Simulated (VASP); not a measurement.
# Sn16S31 in VASP: single point with HSE06

Aim: the single point of Sn16S31 with HSE06.

All numbers are computed with VASP 6.6.1; they aren't measurements. Logs are shortened: lines on timing, memory, paths and dates and some standing lists are left out, and cuts for length are marked.

## (1) The cell of the first run

The cell holds a slab with vacuum, 47 atoms: a = 14.582 Å, b = 14.582 Å, c = 18.000 Å, α = 90.00°, β = 90.00°, γ = 120.00°.

## (2) Single point, HSE06

Contents of POSCAR:

```
Sn16S31
1.0
   14.5821030000      0.0000000000      0.0000000000
   -7.2910510000     12.6284710000      0.0000000000
    0.0000000000      0.0000000000     18.0000000000
Sn S
16 31
Direct
    0.9967160000      0.9974390000      0.4986510000
    0.9995280000      0.2508670000      0.5019130000
    0.0022730000      0.4981650000      0.5072630000
    0.0010870000      0.7485810000      0.5012910000
    0.2493190000      0.9970870000      0.4976990000
    0.2369550000      0.2345570000      0.4801880000
    0.2566620000      0.4931700000      0.5253240000
    0.2515200000      0.7474360000      0.5073320000
    0.4996630000      0.0005650000      0.5005950000
    0.4984640000      0.2512510000      0.4944940000
    0.5151390000      0.5127520000      0.4802950000
    0.4988300000      0.7502050000      0.5020860000
    0.7489990000      0.0006930000      0.5002120000
    0.7491690000      0.2500470000      0.5004950000
    0.7525880000      0.5003820000      0.4976390000
    0.7522580000      0.7529840000      0.4986800000
    0.0897760000      0.1671510000      0.5779690000
    0.0654060000      0.4048790000      0.5930110000
    0.0823580000      0.6672730000      0.5871130000
    0.0834910000      0.9182580000      0.5802040000
    0.3289540000      0.1761110000      0.5725470000
    0.3447880000      0.6842850000      0.5931430000
    0.3338380000      0.9222680000      0.5832230000
    0.5801780000      0.1695620000      0.5803090000
    0.5736210000      0.4207250000      0.5725920000
    0.5825960000      0.6599560000      0.5780710000
    0.5843100000      0.9182940000      0.5824190000
    0.8315050000      0.1654480000      0.5823300000
    0.8274580000      0.4158700000      0.5831460000
    0.8314290000      0.6661450000      0.5801990000
    0.8339370000      0.9157840000      0.5823010000
    0.1596870000      0.0690060000      0.4088450000
    0.1602810000      0.3284570000      0.4163730000
    0.1757140000      0.5740510000      0.4350590000
    0.1676010000      0.8265690000      0.4206050000
    0.4159000000      0.0828530000      0.4159060000
    0.4123290000      0.3374560000      0.4115660000
    0.4211460000      0.5893630000      0.4165570000
    0.4144360000      0.8331130000      0.4210090000
    0.6646830000      0.0849670000      0.4183230000
    0.6667740000      0.3337950000      0.4158420000
    0.6805880000      0.5899770000      0.4088600000
    0.6657940000      0.8335700000      0.4190970000
    0.9160810000      0.0838110000      0.4190470000
    0.9166070000      0.3352960000      0.4208940000
    0.9231630000      0.5821100000      0.4205690000
    0.9173510000      0.8323150000      0.4174360000
```

Contents of INCAR.step1:

```
PREC = Accurate ; ENCUT = 400
EDIFF = 1E-5 ; ISMEAR = -1
SIGMA = 0.05 ; LREAL = Auto
LASPH = True ; NELM = 120
ALGO = Normal ; ISIF = 2
LWAVE = True ; LCHARG = False
NBANDS = 234 ; GGA = PE
GGA_COMPAT = False ; NELMDL = -8
LUSENCCL = False
```

Contents of INCAR.step2:

```
PREC = Accurate ; ENCUT = 400
EDIFF = 1E-6 ; ISMEAR = -1
SIGMA = 0.05 ; LREAL = Auto
LASPH = True ; NELM = 120
ALGO = Normal ; ISIF = 2
LWAVE = False ; LCHARG = False
GGA = PE ; LHFCALC = True
HFSCREEN = 0.2079 ; PRECFOCK = Fast
NBANDS = 234 ; ISTART = 1
GGA_COMPAT = False ; LUSENCCL = False
```

Contents of KPOINTS:

```
Automatic mesh
0
Gamma
  1 1 1
```

Potentials or basis: VASP PAW PBE potentials, release 64 (Sn_d, S).

Launch:

```sh
$ cat potpaw_PBE.64/Sn_d/POTCAR potpaw_PBE.64/S/POTCAR > POTCAR
$ cp INCAR.step1 INCAR
$ mpirun -np 1 vasp_gam > vasp.out
$ cp INCAR.step2 INCAR
$ mpirun -np 1 vasp_gam > vasp.out
```

OUTCAR:

```text
PREC = Accurate
   ENCUT = 400
   EDIFF = 1E-6
   ISMEAR = -1
   LREAL = Auto
   LASPH = True
   NELM = 120
   ISIF = 2
   GGA = PE
   LHFCALC = True
   HFSCREEN = 0.2079
   PRECFOCK = Fast
   ISTART = 1

 ion  position               nearest neighbor table
   1  0.997  0.997  0.499-  47 2.55  31 2.55  44 2.55  20 2.56  17 2.58  32 2.62   6 3.50  16 3.56
                            13 3.64   4 3.66   2 3.68   5 3.69
   2  1.000  0.251  0.502-  33 2.55  18 2.55  45 2.57  28 2.57  44 2.58  17 2.59   3 3.59   6 3.61
                            14 3.64  13 3.65   7 3.67   1 3.68
   3  0.002  0.498  0.507-  18 2.52  34 2.55  19 2.58  45 2.58  46 2.58  29 2.60   2 3.59   8 3.63
                            14 3.66  15 3.66   4 3.66
   4  0.001  0.749  0.501-  46 2.56  35 2.56  19 2.57  30 2.57  20 2.57  47 2.60  15 3.62   5 3.62
                            16 3.66   1 3.66   8 3.66   3 3.66
   5  0.249  0.997  0.498-  23 2.53  35 2.56  36 2.57  20 2.57  32 2.60  21 2.64   6 3.57   4 3.62
                             9 3.63   8 3.66  10 3.67   1 3.69
   6  0.237  0.235  0.480-  33 2.44  32 2.45  21 2.54  37 2.55  17 2.56   1 3.50   5 3.57   2 3.61
                            10 3.71   7 3.73
   7  0.257  0.493  0.525-  34 2.61  22 2.71  18 2.71  38 2.86  33 2.87  12 3.67   2 3.67  11 3.72
                             6 3.73
   8  0.252  0.747  0.507-  22 2.52  34 2.55  19 2.57  39 2.58  35 2.58  23 2.60  12 3.59   3 3.63
                             9 3.66   5 3.66   4 3.66
   9  0.500  0.001  0.501-  39 2.55  40 2.56  23 2.57  27 2.57  24 2.57  36 2.59   5 3.63  13 3.63
[... 44 lines left out ...]
  46  0.923  0.582  0.421-   4 2.56  15 2.56   3 2.58
  47  0.917  0.832  0.417-  16 2.55   1 2.55   4 2.60

  LATTYP: Found a hexagonal cell.
 ALAT       =    14.5821030000
 C/A-ratio  =     1.2343898545

  Lattice vectors:

 A1 = (  14.5821030000,   0.0000000000,   0.0000000000)
 A2 = (  -7.2910510000,  12.6284710000,   0.0000000000)
 A3 = (   0.0000000000,   0.0000000000,  18.0000000000)

Analysis of symmetry for initial positions (statically):
=====================================================================
 Subroutine PRICEL returns:
 Original cell was already a primitive cell.

 Routine SETGRP: Setting up the symmetry group for a
 hexagonal supercell.

 Subroutine GETGRP returns: Found  1 space group operations
 (whereof  1 operations were pure point group operations)
 out of a pool of 24 trial point group operations.

The static configuration has the point symmetry C_1 .

Analysis of symmetry for dynamics (positions and initial velocities):
=====================================================================
 Subroutine PRICEL returns:
 Original cell was already a primitive cell.

 Routine SETGRP: Setting up the symmetry group for a
 hexagonal supercell.

 Subroutine GETGRP returns: Found  1 space group operations
 (whereof  1 operations were pure point group operations)
 out of a pool of 24 trial point group operations.

The dynamic configuration has the point symmetry C_1 .

 Subroutine INISYM returns: Found  1 space group operations
 (whereof  1 operations are pure point group operations),
 and found     1 'primitive' translations

----------------------------------------------------------------------------------------

                                     Primitive cell

  volume of cell :    3314.6940

  direct lattice vectors                    reciprocal lattice vectors
    14.582103000  0.000000000  0.000000000     0.068577214  0.039593072 -0.000000000
    -7.291051000 12.628471000  0.000000000     0.000000000  0.079186150  0.000000000
     0.000000000  0.000000000 18.000000000     0.000000000 -0.000000000  0.055555556

  length of vectors
    14.582103000 14.582102197 18.000000000     0.079186146  0.079186150  0.055555556

  position of ions in fractional coordinates (direct lattice)
     0.996716000  0.997439000  0.498651000
     0.999528000  0.250867000  0.501913000
     0.002273000  0.498165000  0.507263000
     0.001087000  0.748581000  0.501291000
     0.249319000  0.997087000  0.497699000
     0.236955000  0.234557000  0.480188000
[... 39 lines left out ...]
     0.923163000  0.582110000  0.420569000
     0.917351000  0.832315000  0.417436000

  ion indices of the primitive-cell ions
   primitive index   ion index
                 1           1
                 2           2
                 3           3
                 4           4
                 5           5
                 6           6
[... 39 lines left out ...]
                46          46
                47          47

----------------------------------------------------------------------------------------

 KPOINTS: Automatic mesh

Automatic generation of k-mesh.
 Grid dimensions read from file:
 generate k-points for:    1    1    1

 Generating k-lattice:

  Cartesian coordinates                     Fractional coordinates (reciprocal lattice)
     0.068577214  0.039593072 -0.000000000     1.000000000  0.000000000  0.000000000
     0.000000000  0.079186150  0.000000000     0.000000000  1.000000000  0.000000000
     0.000000000 -0.000000000  0.055555556     0.000000000  0.000000000  1.000000000

  Length of vectors
     0.079186146  0.079186150  0.055555556

  Shift w.r.t. Gamma in fractional coordinates (k-lattice)
     0.000000000  0.000000000  0.000000000

 Subroutine IBZKPT returns following result:
 ===========================================

 Found      1 irreducible k-points:

 Following reciprocal coordinates:
            Coordinates               Weight
  0.000000  0.000000  0.000000      1.000000
   k-points           NKPTS =      1   k-points in BZ     NKDIM =      1   number of bands    NBANDS=    234
   number of dos      NEDOS =    301   number of ions     NIONS =     47
   total plane-waves  NPLWV = ******
   dimension x,y,z NGX =    96 NGY =   96 NGZ =  120
   dimension x,y,z NGXF=   192 NGYF=  192 NGZF=  240
   ions per type =              16  31
   NGX,Y,Z   is equivalent  to a cutoff of  10.94, 10.94, 11.08 a.u.
   NGXF,Y,Z  is equivalent  to a cutoff of  21.89, 21.89, 22.17 a.u.
 SYSTEM =  unknown system
   PREC   = accura    normal or accurate (medium, high low for compatibility)
   ISTART =      1    job   : 0-new  1-cont  2-samecut
   ICHARG =      0    charge: 1-file 2-atom 10-const
   ISPIN  =      1    spin polarized calculation?
   LNONCOLLINEAR =      F non collinear calculations
   LSORBIT =      F    spin-orbit coupling
   LASPH  =      T    aspherical Exc in radial PAW
   ENCUT  =  400.0 eV  29.40 Ry    5.42 a.u.  23.78 23.78 29.35*2*pi/ulx,y,z
   NELM   =    120;   NELMIN=  2; NELMDL=  0     # of ELM steps
   EDIFF  = 0.1E-05   stopping-criterion for ELM
   LREAL  =      T    real-space projection
   EDIFFG = 0.1E-04   stopping-criterion for IOM
   NSW    =      0    number of steps for IOM
   IBRION =     -1    ionic relax: 0-MD 1-quasi-New 2-CG
   NFREE  =      0    steps in history (QN), initial steepest desc. (CG)
   ISIF   =      2    stress and relaxation
   ISYM   =      3    0-nonsym 1-usesym 2-fastsym
   POTIM  = 0.5000    time-step for ionic-motion
   TEBEG  =    0.0;   TEEND  =   0.0 temperature during run
   PSTRESS=    0.0 pullay stress
   NELECT =     410.0000    total number of electrons
   NUPDOWN=      -1.0000    fix difference up-down
   EMIN   =  10.00;   EMAX   =-10.00  energy-range for DOS
   EFERMI =   0.00;   METHOD = LEGACY
   ISMEAR =    -1;   SIGMA  =   0.05  broadening in eV -4-tet -1-fermi 0-gaus
   EFERMI_NEDOS =   21; number of points for ismear=-14 and -15
   IALGO  =     38    algorithm
   IMIX   =      1    mixing-type and parameters
     AMIX     =   0.40;   BMIX     =  1.00
     AMIX_MAG =   1.60;   BMIX_MAG =  1.00
  volume/ion in A,a.u.               =      70.53       475.93
  Fermi-wavevector in a.u.,A,eV,Ry     =   0.815683  1.541418  9.052493  0.665339
  Thomas-Fermi vector in A             =   1.925816
   LORBIT       =      0    0 simple, 1 ext, 2 COOP (PROOUT), +10 PAW based schemes
   GGA     = PE    functional components
   LHFCALC =     T    Hartree Fock is set to
   PRECFOCK=fast      Normal, Fast or Accurate (Low or Medium for compatibility)
   ENCUT4O =  -1.0   cutoff for four orbital integrals eV
   NKREDX  =     1    reduce k-point grid by
   NKREDY  =     1    reduce k-point grid by
   NKREDZ  =     1    reduce k-point grid by
   AEXX    =    0.2500 exact exchange contribution
   HFSCREEN=    0.2079 screening length (either q_TF or 0.3 A-1)
   HFSCREENC=   0.2079 screening length for correlation (either q_TF or 0.3 A-1)
   ENCUTFOCK=  -1.0 apply spherical cutoff to Coloumb kernel
   IVDW    =     0    specifies the selected vdW correction
   LEPSILON=     F    determine dielectric tensor
   LRPA    =     F    only Hartree local field effects (RPA)
 non-spin polarized calculation
  energy-cutoff  :      400.00
  volume of cell :     3314.69
 maximum number of plane-waves:     30117
 NGX is ok and might be reduce to    96
  NGX = 48; NGY = 48; NGZ = 60

 number of electron     410.0000037 magnetization

 Free energy of the ion-electron system (eV)
  ---------------------------------------------------
  ext. energy  EPLUGINS =         0.00000000
  ---------------------------------------------------
  free energy    TOTEN  =      -251.59320366 eV

  energy without entropy =     -251.59320177  energy(sigma->0) =     -251.59320271

 E-fermi :  -1.9631     XC(G=0):  -3.0375

 val. band max:       -2.6789658791   @ k =   0.0000   0.0000   0.0000
 cond. band min:      -1.2328918006   @ k =   0.0000   0.0000   0.0000
 fundamental gap:      1.4460740785
 Fermi energy:        -1.9630758087

 k-point     1 :       0.0000    0.0000    0.0000
  band No.  band energies     occupation
      1     -26.7205      2.00000
      2     -26.7127      2.00000
      3     -26.6589      2.00000
      4     -26.6428      2.00000
      5     -26.6136      2.00000
      6     -26.6053      2.00000
[... 209 lines left out ...]
    216      -0.0445      0.00000
    217       0.0335      0.00000
 [bands above 217 left out]

------------------------ aborting loop because EDIFF is reached ----------------------------------------

  FORCE on cell =-STRESS in cart. coord.  units (eV):
  Direction    XX          YY          ZZ          XY          YZ          ZX
  --------------------------------------------------------------------------------------
  -------------------------------------------------------------------------------------
  Total        2.3214815      6.5760140    -10.0198464      3.6838403      0.1791220     -0.3501022
  in kB        1.1221021      3.1785561     -4.8431532      1.7806064      0.0865797     -0.1692240
  external PRESSURE =      -0.1808317 kB  Pullay stress =       0.0000000 kB

 VOLUME and BASIS-vectors are now :
 -----------------------------------------------------------------------------
  energy-cutoff  :      400.00
  volume of cell :     3314.69
      direct lattice vectors                 reciprocal lattice vectors
    14.582103000  0.000000000  0.000000000     0.068577214  0.039593072 -0.000000000
    -7.291051000 12.628471000  0.000000000     0.000000000  0.079186150  0.000000000
     0.000000000  0.000000000 18.000000000     0.000000000 -0.000000000  0.055555556

 POSITION                                       TOTAL-FORCE (eV/Angst)
 -----------------------------------------------------------------------------------
      7.26184     12.59613      8.97572        -0.018585      0.002971      0.029310
     12.74614      3.16807      9.03443         0.057627      0.113361      0.001200
     -3.59900      6.29106      9.13073         0.103990     -0.031910      0.038598
     -5.44209      9.45343      9.02324         0.038594     -0.020356      0.013989
     -3.63422     12.59168      8.95858         0.017882     -0.045901     -0.009572
      1.74514      2.96210      8.64338        -0.076192     -0.023702     -0.134601
[... 39 lines left out ...]
      9.21746      7.35116      7.57024        -0.048567      0.014257      0.222305
      7.30846     10.51087      7.51385         0.011704     -0.008150      0.222225
 -----------------------------------------------------------------------------------
    total drift:                               -0.004808      0.003125      0.006081

  FREE ENERGIE OF THE ION-ELECTRON SYSTEM (eV)
  ---------------------------------------------------
  free  energy   TOTEN  =      -251.5932036603 eV

  energy  without entropy=     -251.5932017667  energy(sigma->0) =     -251.59320271
```

Wall time 39 min (1 × NVIDIA H100 80GB with 1 thread of AMD EPYC 7R13 (Zen 3), shared host); peak memory 2.2 GiB.

Results:

- Free energy: -251.5932 eV
- Largest force: 0.255 eV/Å
- Band gap on the k mesh: 1.45 eV

Forces in eV/Å, atoms in the order of the input:
```
Sn  -0.019  0.003  0.029
Sn   0.058  0.113  0.001
Sn   0.104 -0.032  0.039
Sn   0.039 -0.020  0.014
Sn   0.018 -0.046 -0.010
Sn  -0.076 -0.024 -0.135
Sn   0.090 -0.060  0.181
Sn   0.079 -0.074  0.037
Sn   0.008 -0.051 -0.004
Sn  -0.008  0.002 -0.003
Sn  -0.015  0.074 -0.132
Sn  -0.068 -0.105 -0.003
Sn  -0.002  0.003  0.007
Sn   0.047  0.019 -0.001
Sn   0.054  0.005 -0.007
Sn  -0.011  0.016  0.029
S   -0.065 -0.010 -0.211
S   -0.080 -0.007 -0.217
S   -0.024  0.016 -0.221
S    0.028 -0.011 -0.231
S    0.034 -0.012 -0.230
S   -0.034  0.071 -0.220
S   -0.057  0.072 -0.225
S   -0.017  0.012 -0.234
S    0.027 -0.022 -0.232
S   -0.025  0.061 -0.212
S    0.059  0.054 -0.236
S   -0.020 -0.079 -0.237
S   -0.093  0.010 -0.227
S    0.021 -0.016 -0.232
S   -0.024  0.013 -0.227
S    0.041  0.075  0.241
S    0.012 -0.207  0.122
S   -0.126  0.074  0.166
S   -0.034  0.031  0.224
S   -0.060  0.037  0.234
S    0.065 -0.039  0.210
S    0.188  0.100  0.115
S    0.030  0.039  0.213
S    0.037 -0.021  0.218
S   -0.058  0.033  0.237
S   -0.042 -0.068  0.241
S    0.028  0.067  0.236
S   -0.046 -0.058  0.233
S   -0.021 -0.047  0.212
S   -0.049  0.014  0.222
S    0.012 -0.008  0.222
```

Levels at points of the mesh, in eV from the valence-band top:
| k point | band 203 | band 204 | band 205 | band 206 | band 207 | band 208 |
| --- | --- | --- | --- | --- | --- | --- |
| (0.00, 0.00, 0.00) | -1.04 | -0.91 | 0.00 | 1.45 | 1.51 | 1.60 |

Caveat: the k points lie up to 0.50 Å⁻¹ apart; there is no dipole correction, which matters where the two faces differ; the PAW data sets were made with another functional, which shifts forces and pressure a little; spin-orbit coupling is left out, which moves the levels of the heavy elements.
